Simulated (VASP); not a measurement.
# Ge (P6/mmm) in VASP: relaxation of cell and atoms with r2SCAN

Aim: the relaxation of cell and atoms of Ge with r2SCAN.

All numbers are computed with VASP 6.6.1; they aren't measurements. Logs are shortened: lines on timing, memory, paths and dates and some standing lists are left out, and cuts for length are marked.

## Step 1: The cell of the first run

Symmetry: P6/mmm, No. 191, hexagonal system. The conventional cell has a = 3.759 Å, b = 3.759 Å, c = 2.324 Å, α = 90.00°, β = 90.00°, γ = 120.00°. Ge (site symmetry 6/mmm) has 14 Ge at 2.32 to 2.46 Å within 3.1 Å. Within 2.9 Å of Ge (site symmetry -6m2) lie 11 Ge at 2.17 to 2.46 Å.

This isn't the form of Ge at room conditions, which is diamond.

## Step 2: Relaxation of cell and atoms, r2SCAN

The input, POSCAR:

```
Ge
1.0
    3.7591112394      0.0000000000      0.0000000000
   -1.8795556197      3.2554858290      0.0000000000
    0.0000000000      0.0000000000      2.3243861302
Ge
3
Direct
    0.0000000000      0.0000000000      0.0000000000
    0.3333333333      0.6666666667      0.5000000000
    0.6666666667      0.3333333333      0.5000000000
```

The input, INCAR.step1:

```
SYSTEM = Ge
ALGO = Normal
EDIFF = 1E-4
ENCUT = 600
GGA = PE
ISMEAR = 0
LASPH = .TRUE.
LCHARG = .FALSE.
LREAL = .FALSE.
LWAVE = .TRUE.
NELM = 100
PREC = Accurate
SIGMA = 0.1
```

The input, INCAR.step2:

```
SYSTEM = Ge
ALGO = Normal
EDIFF = 1E-6
EDIFFG = -0.05
ENCUT = 600
IBRION = 2
ISIF = 3
ISMEAR = 0
ISTART = 1
LASPH = .TRUE.
LCHARG = .FALSE.
LMIXTAU = .TRUE.
LREAL = .FALSE.
LWAVE = .FALSE.
METAGGA = R2SCAN
NELM = 100
NSW = 80
PREC = Accurate
SIGMA = 0.1
```

The input, KPOINTS:

```
k-points
0
G
  6 6 8
  0 0 0
```

Potentials or basis: VASP PAW PBE potentials, release 64 (Ge_d).

Run with:

```bash
cat potpaw_PBE.64/Ge_d/POTCAR > POTCAR
cp INCAR.step1 INCAR
mpirun -np 1 vasp_std > vasp.out
cp INCAR.step2 INCAR
mpirun -np 1 vasp_std > vasp.out
```

OUTCAR:

```text
SYSTEM = Ge
   EDIFF = 1E-6
   EDIFFG = -0.05
   ENCUT = 600
   IBRION = 2
   ISIF = 3
   ISMEAR = 0
   ISTART = 1
   LASPH = .TRUE.
   LREAL = .FALSE.
   METAGGA = R2SCAN
   NELM = 100
   NSW = 80
   PREC = Accurate

 ion  position               nearest neighbor table
   1  0.000  0.000  0.000-   2 2.46   3 2.46   2 2.46   3 2.46   3 2.46   3 2.46   2 2.46   2 2.46
                             3 2.46   3 2.46   2 2.46   2 2.46
   2  0.333  0.667  0.500-   3 2.17   3 2.17   3 2.17   1 2.46   1 2.46   1 2.46   1 2.46   1 2.46
                             1 2.46
   3  0.667  0.333  0.500-   2 2.17   2 2.17   2 2.17   1 2.46   1 2.46   1 2.46   1 2.46   1 2.46
                             1 2.46

  LATTYP: Found a hexagonal cell.
 ALAT       =     3.7591112394
 C/A-ratio  =     0.6183339577

  Lattice vectors:

 A1 = (   3.7591112394,   0.0000000000,   0.0000000000)
 A2 = (  -1.8795556197,   3.2554858290,   0.0000000000)
 A3 = (   0.0000000000,   0.0000000000,   2.3243861302)

Analysis of symmetry for initial positions (statically):
=====================================================================
 Subroutine PRICEL returns:
 Original cell was already a primitive cell.

 Routine SETGRP: Setting up the symmetry group for a
 hexagonal supercell.

 Subroutine GETGRP returns: Found 24 space group operations
 (whereof 24 operations were pure point group operations)
 out of a pool of 24 trial point group operations.

The static configuration has the point symmetry D_6h.

Analysis of symmetry for dynamics (positions and initial velocities):
=====================================================================
 Subroutine PRICEL returns:
 Original cell was already a primitive cell.

 Routine SETGRP: Setting up the symmetry group for a
 hexagonal supercell.

 Subroutine GETGRP returns: Found 24 space group operations
 (whereof 24 operations were pure point group operations)
 out of a pool of 24 trial point group operations.

The dynamic configuration has the point symmetry D_6h.

 Subroutine INISYM returns: Found 24 space group operations
 (whereof 24 operations are pure point group operations),
 and found     1 'primitive' translations

----------------------------------------------------------------------------------------

                                     Primitive cell

  volume of cell :      28.4452

  direct lattice vectors                    reciprocal lattice vectors
     3.759111239  0.000000000  0.000000000     0.266020327  0.153586907  0.000000000
    -1.879555620  3.255485829  0.000000000     0.000000000  0.307173814  0.000000000
     0.000000000  0.000000000  2.324386130     0.000000000  0.000000000  0.430221118

  length of vectors
     3.759111239  3.759111239  2.324386130     0.307173814  0.307173814  0.430221118

  position of ions in fractional coordinates (direct lattice)
     0.000000000  0.000000000  0.000000000
     0.333333333  0.666666667  0.500000000
     0.666666667  0.333333333  0.500000000

  ion indices of the primitive-cell ions
   primitive index   ion index
                 1           1
                 2           2
                 3           3

----------------------------------------------------------------------------------------

 KPOINTS: k-points

Automatic generation of k-mesh.
 Grid dimensions read from file:
 generate k-points for:    6    6    8

 Generating k-lattice:

  Cartesian coordinates                     Fractional coordinates (reciprocal lattice)
     0.044336721  0.025597818  0.000000000     0.166666667  0.000000000  0.000000000
     0.000000000  0.051195636  0.000000000     0.000000000  0.166666667  0.000000000
     0.000000000  0.000000000  0.053777640     0.000000000  0.000000000  0.125000000

  Length of vectors
     0.051195636  0.051195636  0.053777640

  Shift w.r.t. Gamma in fractional coordinates (k-lattice)
     0.000000000  0.000000000  0.000000000

 Subroutine IBZKPT returns following result:
 ===========================================

 Found     35 irreducible k-points:

 Following reciprocal coordinates:
            Coordinates               Weight
  0.000000  0.000000  0.000000      1.000000
  0.166667  0.000000  0.000000      6.000000
  0.333333  0.000000  0.000000      6.000000
  0.500000  0.000000  0.000000      3.000000
  0.166667  0.166667  0.000000      6.000000
  0.333333  0.166667  0.000000     12.000000
[... 16 lines left out ...]
  0.166667  0.000000  0.375000     12.000000
  0.333333  0.000000  0.375000     12.000000
 [... further k-points ...]
   k-points           NKPTS =     35   k-points in BZ     NKDIM =     35   number of bands    NBANDS=     25
   number of dos      NEDOS =    301   number of ions     NIONS =      3
   total plane-waves  NPLWV =  18000
   dimension x,y,z NGX =    30 NGY =   30 NGZ =   20
   dimension x,y,z NGXF=    60 NGYF=   60 NGZF=   40
   ions per type =               3
   NGX,Y,Z   is equivalent  to a cutoff of  13.27, 13.27, 14.30 a.u.
   NGXF,Y,Z  is equivalent  to a cutoff of  26.53, 26.53, 28.61 a.u.
 SYSTEM =  Ge
   PREC   = accura    normal or accurate (medium, high low for compatibility)
   ISTART =      1    job   : 0-new  1-cont  2-samecut
   ICHARG =      0    charge: 1-file 2-atom 10-const
   ISPIN  =      1    spin polarized calculation?
   LNONCOLLINEAR =      F non collinear calculations
   LSORBIT =      F    spin-orbit coupling
   LASPH  =      T    aspherical Exc in radial PAW
   ENCUT  =  600.0 eV  44.10 Ry    6.64 a.u.   7.51  7.51  4.64*2*pi/ulx,y,z
   NELM   =    100;   NELMIN=  2; NELMDL=  0     # of ELM steps
   EDIFF  = 0.1E-05   stopping-criterion for ELM
   LREAL  =      F    real-space projection
   EDIFFG = -.5E-01   stopping-criterion for IOM
   NSW    =     80    number of steps for IOM
   IBRION =      2    ionic relax: 0-MD 1-quasi-New 2-CG
   NFREE  =      1    steps in history (QN), initial steepest desc. (CG)
   ISIF   =      3    stress and relaxation
   ISYM   =      2    0-nonsym 1-usesym 2-fastsym
   POTIM  = 0.5000    time-step for ionic-motion
   TEBEG  =    0.0;   TEEND  =   0.0 temperature during run
   PSTRESS=    0.0 pullay stress
   NELECT =      42.0000    total number of electrons
   NUPDOWN=      -1.0000    fix difference up-down
   EMIN   =  10.00;   EMAX   =-10.00  energy-range for DOS
   EFERMI =   0.00;   METHOD = LEGACY
   ISMEAR =     0;   SIGMA  =   0.10  broadening in eV -4-tet -1-fermi 0-gaus
   EFERMI_NEDOS =   21; number of points for ismear=-14 and -15
   IALGO  =     38    algorithm
   IMIX   =      4    mixing-type and parameters
     AMIX     =   0.40;   BMIX     =  1.00
     AMIX_MAG =   1.60;   BMIX_MAG =  1.00
  volume/ion in A,a.u.               =       9.48        63.99
  Fermi-wavevector in a.u.,A,eV,Ry     =   1.864181  3.522792 47.282590  3.475172
  Thomas-Fermi vector in A             =   2.911374
   LORBIT       =      0    0 simple, 1 ext, 2 COOP (PROOUT), +10 PAW based schemes
   METAGGA = R2SCAN    functional components
   LHFCALC =     F    Hartree Fock is set to
   AEXX    =    0.0000 exact exchange contribution
   IVDW    =     0    specifies the selected vdW correction
   LEPSILON=     F    determine dielectric tensor
   LRPA    =     F    only Hartree local field effects (RPA)
 conjugate gradient relaxation of ions
 non-spin polarized calculation
 Gauss-broadening in eV      SIGMA  =   0.10
  energy-cutoff  :      600.00
  volume of cell :       28.45
 maximum number of plane-waves:       964
   NGX = 15   NGY = 15   NGZ =  9

--------------------------------------- Ionic step        1  -------------------------------------------

 number of electron      42.0000034 magnetization

 Free energy of the ion-electron system (eV)
  ---------------------------------------------------
  ext. energy  EPLUGINS =         0.00000000
  ---------------------------------------------------
  free energy    TOTEN  =       -29.47448742 eV

  energy without entropy =      -29.46846685  energy(sigma->0) =      -29.47147713

 E-fermi :  17.1162     XC(G=0): -17.0507

 val. band max:       16.8660351485   @ k =   0.1667   0.0000   0.3750
 cond. band min:      17.1215315539   @ k =   0.3333   0.1667   0.2500
 fundamental gap:      0.2554964054
 Fermi energy:        17.1162128800

 k-point     1 :       0.0000    0.0000    0.0000
  band No.  band energies     occupation
      1     -10.3091      2.00000
      2      -9.8520      2.00000
      3      -9.7862      2.00000
      4      -9.7862      2.00000
      5      -9.7202      2.00000
      6      -9.5860      2.00000
[... 1448 lines left out ...]
  FREE ENERGIE OF THE ION-ELECTRON SYSTEM (eV)
  ---------------------------------------------------
  free  energy   TOTEN  =       -39.6108962958 eV

  energy  without entropy=      -39.6024316130  energy(sigma->0) =      -39.60666395

[... ionic steps 4 to 7 ...]

--------------------------------------- Ionic step        8  -------------------------------------------

 number of electron      42.0000098 magnetization

------------------------ aborting loop because EDIFF is reached ----------------------------------------

  FORCE on cell =-STRESS in cart. coord.  units (eV):
  Direction    XX          YY          ZZ          XY          YZ          ZX
  --------------------------------------------------------------------------------------
  -------------------------------------------------------------------------------------
  Total        0.2103880      0.2103880      0.1036526      0.0000000      0.0000000      0.0000000
  in kB        6.0677018      6.0677018      2.9893950      0.0000000      0.0000000      0.0000000
  external PRESSURE =       5.0415995 kB  Pullay stress =       0.0000000 kB
[... 59 lines left out ...]
  energy  without entropy=      -39.9428797442  energy(sigma->0) =      -39.94485229

--------------------------------------- Ionic step       10  -------------------------------------------

 number of electron      42.0000106 magnetization

 Free energy of the ion-electron system (eV)
  ---------------------------------------------------
  ext. energy  EPLUGINS =         0.00000000
  ---------------------------------------------------
  free energy    TOTEN  =       -39.94736829 eV

  energy without entropy =      -39.94339216  energy(sigma->0) =      -39.94538022

 E-fermi :   6.8086     XC(G=0): -12.5049

 val. band max:        6.7741247279   @ k =   0.5000   0.0000   0.3750
 cond. band min:       6.9428275026   @ k =   0.1667   0.0000   0.3750
 fundamental gap:      0.1687027748
 Fermi energy:         6.8086054313

 k-point     1 :       0.0000    0.0000    0.0000
  band No.  band energies     occupation
      1     -18.8757      2.00000
      2     -18.8144      2.00000
      3     -18.8142      2.00000
      4     -18.7643      2.00000
      5     -18.7643      2.00000
      6     -18.6967      2.00000
[... 693 lines left out ...]
  FREE ENERGIE OF THE ION-ELECTRON SYSTEM (eV)
  ---------------------------------------------------
  free  energy   TOTEN  =       -39.9473682854 eV

  energy  without entropy=      -39.9433921594  energy(sigma->0) =      -39.94538022

 reached required accuracy - stopping structural energy minimisation
```

It took 34 min on 1 thread of Intel Xeon 8259CL, shared host; peak memory 0.17 GiB.

Results:

| Quantity | Value |
| --- | --- |
| Free energy | -39.9474 eV |
| Relaxed volume | 18.66 Å³/atom |
| Relaxed cell | a = 4.787 Å, b = 4.787 Å, c = 2.820 Å, α = 90.00°, β = 90.00°, γ = 120.00° |
| Space group after relaxing (to 0.1 Å) | P6/mmm (No. 191) |
| Energy gained by relaxing | 3491.0 meV/atom |
| Ionic steps | 10 |
| Pressure after relaxing | 0.0 GPa |
| Band gap on the k mesh | zero (bands 21 and 22 overlap by 5.18 eV) |

Step by step:
```csv
step,energy change (eV),largest force (eV/Å),pressure (GPa),volume (Å³)
1,0.0000,0.0000,226.91,28.45
2,-1.4776,0.0000,-47.90,127.11
3,-10.1364,0.0000,-8.42,66.71
4,-10.3140,0.0000,-6.32,62.87
5,-10.4607,0.0000,1.60,54.81
6,-10.4662,0.0000,-0.43,56.31
7,-10.4661,0.0000,0.41,55.63
8,-10.4723,0.0000,0.50,55.55
9,-10.4723,0.0000,0.51,55.55
10,-10.4729,0.0000,-0.04,55.97
```

Final structure:
```yaml
crystal:
  lattice:
    - [4.78724, 0.00000, 0.00000]
    - [-2.39362, 4.14587, 0.00000]
    - [0.00000, 0.00000, 2.81994]
  atoms:
    - { symbol: Ge, position: [0.00000, 0.00000, 0.00000] }
    - { symbol: Ge, position: [0.33333, 0.66667, 0.50000] }
    - { symbol: Ge, position: [0.66667, 0.33333, 0.50000] }
```

Caveat: the volume moved by over 15 % at a fixed basis, so the end points are rough; the PAW data sets were made with another functional, which shifts forces and pressure a little.

The gap in the log of VASP goes by the Fermi energy; the results here count the filled bands.